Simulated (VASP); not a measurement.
## Ag: electric field gradients with PBE

The system is Ag.

```
Ag
1.0
     0.00000    3.10836    3.10836
     3.10836    0.00000    3.10836
     3.10836    3.10836    0.00000
Ag
2
Direct
  0.00000 0.00000 0.00000
  0.25000 0.25000 0.25000
```

This isn't the form of Ag at room conditions, which is fcc.

```json
{"Program": "VASP 6.6.1", "Task": "electric field gradients", "Functional": "PBE", "Potentials or basis": "VASP PAW PBE potentials, release 64 (Ag)", "Cutoff": "520 eV", "k mesh": "11 × 11 × 11", "Occupations": "fermi-dirac, width 0.05 eV", "Spin": "no spin polarisation", "Dipole correction": "no", "Further INCAR settings": "ALGO = Normal; EDIFF = 1e-08; NBANDS = 18"}
```

The pressure is -0.1 GPa. The band gap on the k mesh is zero (bands 11 and 12 overlap by 0.54 eV) and the largest electric field gradient by atom is zero within the noise of the run.

Levels at points of the mesh, in eV from the Fermi level:
```
           k point  band 9  band 10  band 11  band 12  band 13  band 14
(0.00, 0.00, 0.00)   -3.25    -2.71    -2.71     8.42     8.42     8.42
```

Run time: 69 s on 1 thread of Intel Xeon 8259CL, with other jobs on the host, peak memory 0.22 GiB.
